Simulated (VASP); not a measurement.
# Co (Im-3m) in VASP: single point with PBE

Aim: the single point of Co with PBE.

All numbers are computed with VASP 6.6.1; they aren't measurements. Logs are shortened: lines on timing, memory, paths and dates and some standing lists are left out, and cuts for length are marked.

### Step 1. The cell of the first run

Symmetry: Im-3m, No. 229, cubic system. The conventional cell has a = 2.668 Å, b = 2.668 Å, c = 2.668 Å, α = 90.00°, β = 90.00°, γ = 90.00°. Co (site symmetry m-3m) has 14 Co at 2.31 to 2.67 Å within 3.1 Å.

### Step 2. Single point, PBE (volume scaled by 0.9)

INCAR

```
SYSTEM = Co
PREC     = Accurate       ! precision mode
ENCUT    = 520            ! plane-wave cutoff, eV
EDIFF    = 1E-6           ! SCF threshold, eV
ISMEAR   = -1             ! smearing method
SIGMA    = 0.05           ! smearing width, eV
LREAL    = .False.        ! projectors in reciprocal space
LASPH    = .True.         ! aspherical terms in the spheres
NELM     = 80             ! most SCF steps
ALGO     = Normal         ! electronic algorithm
ISIF     = 2              ! what is computed and relaxed
LWAVE    = .False.        ! write WAVECAR
LCHARG   = .False.        ! write CHGCAR
GGA      = PE             ! functional
NBANDS   = 10             ! bands
```

KPOINTS

```
regular mesh
0
Gamma
  21 21 21
  0 0 0
```

POSCAR

```
Co
1.0
   -1.3338035927      1.3338035927      1.3338035927
    1.3338035927     -1.3338035927      1.3338035927
    1.3338035927      1.3338035927     -1.3338035927
Co
1
Direct
    0.0000000000      0.0000000000      0.0000000000
```

Potentials or basis: VASP PAW PBE potentials, release 64 (Co).

On the command line:

```console
$ cat potpaw_PBE.64/Co/POTCAR > POTCAR
$ mpirun -np 1 vasp_std > vasp.out
```

OUTCAR:

```text
SYSTEM = Co
   PREC = Accurate
   ENCUT = 520
   EDIFF = 1E-6
   ISMEAR = -1
   LREAL = .False.
   LASPH = .True.
   NELM = 80
   ISIF = 2
   GGA = PE

 ion  position               nearest neighbor table
   1  0.000  0.000  0.000-

  LATTYP: Found a body centered cubic cell.
 ALAT       =     2.6676071854

  Lattice vectors:

 A1 = (  -1.3338035927,   1.3338035927,   1.3338035927)
 A2 = (   1.3338035927,  -1.3338035927,   1.3338035927)
 A3 = (   1.3338035927,   1.3338035927,  -1.3338035927)

Analysis of symmetry for initial positions (statically):
=====================================================================
 Subroutine PRICEL returns:
 Original cell was already a primitive cell.

 Routine SETGRP: Setting up the symmetry group for a
 body centered cubic supercell.

 Subroutine GETGRP returns: Found 48 space group operations
 (whereof 48 operations were pure point group operations)
 out of a pool of 48 trial point group operations.

The static configuration has the point symmetry O_h .

Analysis of symmetry for dynamics (positions and initial velocities):
=====================================================================
 Subroutine PRICEL returns:
 Original cell was already a primitive cell.

 Routine SETGRP: Setting up the symmetry group for a
 body centered cubic supercell.

 Subroutine GETGRP returns: Found 48 space group operations
 (whereof 48 operations were pure point group operations)
 out of a pool of 48 trial point group operations.

The dynamic configuration has the point symmetry O_h .

 Subroutine INISYM returns: Found 48 space group operations
 (whereof 48 operations are pure point group operations),
 and found     1 'primitive' translations

----------------------------------------------------------------------------------------

                                     Primitive cell

  volume of cell :       9.4915

  direct lattice vectors                    reciprocal lattice vectors
    -1.333803593  1.333803593  1.333803593     0.000000000  0.374867786  0.374867786
     1.333803593 -1.333803593  1.333803593     0.374867786  0.000000000  0.374867786
     1.333803593  1.333803593 -1.333803593     0.374867786  0.374867786  0.000000000

  length of vectors
     2.310215590  2.310215590  2.310215590     0.530143107  0.530143107  0.530143107

  position of ions in fractional coordinates (direct lattice)
     0.000000000  0.000000000  0.000000000

  ion indices of the primitive-cell ions
   primitive index   ion index
                 1           1

----------------------------------------------------------------------------------------

 KPOINTS: regular mesh

Automatic generation of k-mesh.
 Grid dimensions read from file:
 generate k-points for:   21   21   21

 Generating k-lattice:

  Cartesian coordinates                     Fractional coordinates (reciprocal lattice)
     0.000000000  0.017850847  0.017850847     0.047619048  0.000000000  0.000000000
     0.017850847  0.000000000  0.017850847     0.000000000  0.047619048  0.000000000
     0.017850847  0.017850847  0.000000000     0.000000000  0.000000000  0.047619048

  Length of vectors
     0.025244910  0.025244910  0.025244910

  Shift w.r.t. Gamma in fractional coordinates (k-lattice)
     0.000000000  0.000000000  0.000000000

 Subroutine IBZKPT returns following result:
 ===========================================

 Found    286 irreducible k-points:

 Following reciprocal coordinates:
            Coordinates               Weight
  0.000000  0.000000  0.000000      1.000000
  0.047619  0.000000  0.000000     12.000000
  0.095238  0.000000  0.000000     12.000000
  0.142857  0.000000  0.000000     12.000000
  0.190476  0.000000  0.000000     12.000000
  0.238095  0.000000  0.000000     12.000000
[... 16 lines left out ...]
  0.142857  0.095238 -0.000000     48.000000
  0.190476  0.095238  0.000000     48.000000
 [... further k-points ...]
   k-points           NKPTS =    286   k-points in BZ     NKDIM =    286   number of bands    NBANDS=     10
   number of dos      NEDOS =    301   number of ions     NIONS =      1
   total plane-waves  NPLWV =   5832
   dimension x,y,z NGX =    18 NGY =   18 NGZ =   18
   dimension x,y,z NGXF=    36 NGYF=   36 NGZF=   36
   ions per type =               1
   NGX,Y,Z   is equivalent  to a cutoff of  12.95, 12.95, 12.95 a.u.
   NGXF,Y,Z  is equivalent  to a cutoff of  25.91, 25.91, 25.91 a.u.
 SYSTEM =  Co
   PREC   = accura    normal or accurate (medium, high low for compatibility)
   ISTART =      0    job   : 0-new  1-cont  2-samecut
   ICHARG =      2    charge: 1-file 2-atom 10-const
   ISPIN  =      1    spin polarized calculation?
   LNONCOLLINEAR =      F non collinear calculations
   LSORBIT =      F    spin-orbit coupling
   LASPH  =      T    aspherical Exc in radial PAW
   ENCUT  =  520.0 eV  38.22 Ry    6.18 a.u.   4.30  4.30  4.30*2*pi/ulx,y,z
   NELM   =     80;   NELMIN=  2; NELMDL= -5     # of ELM steps
   EDIFF  = 0.1E-05   stopping-criterion for ELM
   LREAL  =      F    real-space projection
   EDIFFG = 0.1E-04   stopping-criterion for IOM
   NSW    =      0    number of steps for IOM
   IBRION =     -1    ionic relax: 0-MD 1-quasi-New 2-CG
   NFREE  =      0    steps in history (QN), initial steepest desc. (CG)
   ISIF   =      2    stress and relaxation
   ISYM   =      2    0-nonsym 1-usesym 2-fastsym
   POTIM  = 0.5000    time-step for ionic-motion
   TEBEG  =    0.0;   TEEND  =   0.0 temperature during run
   PSTRESS=    0.0 pullay stress
   NELECT =       9.0000    total number of electrons
   NUPDOWN=      -1.0000    fix difference up-down
   EMIN   =  10.00;   EMAX   =-10.00  energy-range for DOS
   EFERMI =   0.00;   METHOD = LEGACY
   ISMEAR =    -1;   SIGMA  =   0.05  broadening in eV -4-tet -1-fermi 0-gaus
   EFERMI_NEDOS =   21; number of points for ismear=-14 and -15
   IALGO  =     38    algorithm
   IMIX   =      4    mixing-type and parameters
     AMIX     =   0.40;   BMIX     =  1.00
     AMIX_MAG =   1.60;   BMIX_MAG =  1.00
  volume/ion in A,a.u.               =       9.49        64.05
  Fermi-wavevector in a.u.,A,eV,Ry     =   1.608337  3.039317 35.194853  2.586749
  Thomas-Fermi vector in A             =   2.704223
   LORBIT       =      0    0 simple, 1 ext, 2 COOP (PROOUT), +10 PAW based schemes
   GGA     = PE    functional components
   LHFCALC =     F    Hartree Fock is set to
   AEXX    =    0.0000 exact exchange contribution
   IVDW    =     0    specifies the selected vdW correction
   LEPSILON=     F    determine dielectric tensor
   LRPA    =     F    only Hartree local field effects (RPA)
 non-spin polarized calculation
  energy-cutoff  :      520.00
  volume of cell :        9.49
 maximum number of plane-waves:       264
 NGX is ok and might be reduce to    18
   NGX =  9   NGY =  9   NGZ =  9

 number of electron       8.9999998 magnetization

 Free energy of the ion-electron system (eV)
  ---------------------------------------------------
  ext. energy  EPLUGINS =         0.00000000
  ---------------------------------------------------
  free energy    TOTEN  =        -6.52532427 eV

  energy without entropy =       -6.49512274  energy(sigma->0) =       -6.51022351

 E-fermi :  12.1903     XC(G=0): -14.2209

 val. band max:       12.1888426352   @ k =   0.2857   0.1905   0.0476
 cond. band min:      12.1904233420   @ k =  -0.3333  -0.3810   0.0476
 fundamental gap:      0.0015807068
 Fermi energy:        12.1902830371

 k-point     1 :       0.0000    0.0000    0.0000
  band No.  band energies     occupation
      1       2.5795      2.00000
      2      10.0775      2.00000
      3      10.0775      2.00000
      4      10.0775      2.00000
      5      11.8742      1.99641
      6      11.8742      1.99641
      7      39.3116      0.00000
      8      39.3116      0.00000
      9      39.3116      0.00000
     10      45.8122      0.00000

 k-point     2 :       0.0476    0.0000    0.0000
  band No.  band energies     occupation
      1       2.6859      2.00000
      2      10.0456      2.00000
      3      10.0742      2.00000
      4      10.1369      2.00000
      5      11.8403      1.99818
      6      11.8767      1.99623
      7      38.7194      0.00000
      8      39.2001      0.00000
      9      39.2807      0.00000
     10      45.3360      0.00000

 k-point     3 :       0.0952    0.0000    0.0000
  band No.  band energies     occupation
      1       3.0007      2.00000
      2       9.9538      2.00000
      3      10.0581      2.00000
      4      10.3120      2.00000
      5      11.7536      1.99968
      6      11.8846      1.99559
      7      37.2205      0.00000
      8      38.7901      0.00000
      9      39.1971      0.00000
     10      44.7310      0.00000

 k-point     4 :       0.1429    0.0000    0.0000
  band No.  band energies     occupation
      1       3.5086      2.00000
      2       9.8120      2.00000
      3      10.0149      2.00000
      4      10.5934      2.00000
      5      11.6543      1.99996
      6      11.8991      1.99410
      7      35.2074      0.00000
      8      38.0008      0.00000
      9      39.0825      0.00000
     10      43.4544      0.00000
[... 222 lines left out ...]
 k-point    22 :       0.0952    0.0952    0.0000
  band No.  band energies     occupation
      1       3.8054      2.00000
      2       9.7986      2.00000
      3       9.8809      2.00000
      4      10.8001      2.00000
      5      11.5754      1.99999
      6      11.9406      1.98654
      7      34.8252      0.00000
      8      36.1972      0.00000
      9      39.8525      0.00000
     10      41.5047      0.00000

 k-point    23 :       0.1429    0.0952   -0.0000
  band No.  band energies     occupation
      1       4.4627      2.00000
      2       9.6405      2.00000
      3       9.7686      2.00000
      4      11.1947      2.00000
      5      11.5025      2.00000
      6      11.9890      1.96495
      7      32.9271      0.00000
      8      34.8606      0.00000
      9      39.6695      0.00000
     10      40.1567      0.00000

 k-point    24 :       0.1905    0.0952    0.0000
  band No.  band energies     occupation
      1       5.2266      2.00000
      2       9.4483      2.00000
      3       9.6738      2.00000
      4      11.4860      2.00000
      5      11.6639      1.99995
      6      12.0462      1.89381
      7      30.6696      0.00000
      8      33.7720      0.00000
      9      38.2847      0.00000
     10      40.0672      0.00000

 [... further k-points ...]
[... 5 lines left out ...]
  --------------------------------------------------------------------------------------
  -------------------------------------------------------------------------------------
  Total        1.8258912      1.8258912      1.8258912     -0.0000000     -0.0000000     -0.0000000
  in kB      308.2122165    308.2122165    308.2122165     -0.0000000     -0.0000000     -0.0000000
  external PRESSURE =     308.2122165 kB  Pullay stress =       0.0000000 kB

 VOLUME and BASIS-vectors are now :
 -----------------------------------------------------------------------------
  energy-cutoff  :      520.00
  volume of cell :        9.49
      direct lattice vectors                 reciprocal lattice vectors
    -1.333803593  1.333803593  1.333803593     0.000000000  0.374867786  0.374867786
     1.333803593 -1.333803593  1.333803593     0.374867786  0.000000000  0.374867786
     1.333803593  1.333803593 -1.333803593     0.374867786  0.374867786  0.000000000

 POSITION                                       TOTAL-FORCE (eV/Angst)
 -----------------------------------------------------------------------------------
      0.00000      0.00000      0.00000        -0.000000      0.000000      0.000000
 -----------------------------------------------------------------------------------
    total drift:                                0.000000     -0.000000      0.000000

  FREE ENERGIE OF THE ION-ELECTRON SYSTEM (eV)
  ---------------------------------------------------
  free  energy   TOTEN  =        -6.5253242709 eV

  energy  without entropy=       -6.4951227394  energy(sigma->0) =       -6.51022351
```

Wall time 26 s (1 thread of AMD EPYC 7R43 (Zen 3), shared host); peak memory 0.11 GiB.

Results:

| Property | Result |
| --- | --- |
| Free energy | -6.5253 eV |
| Pressure | 30.8 GPa |

Caveat: the run has no spin polarisation.
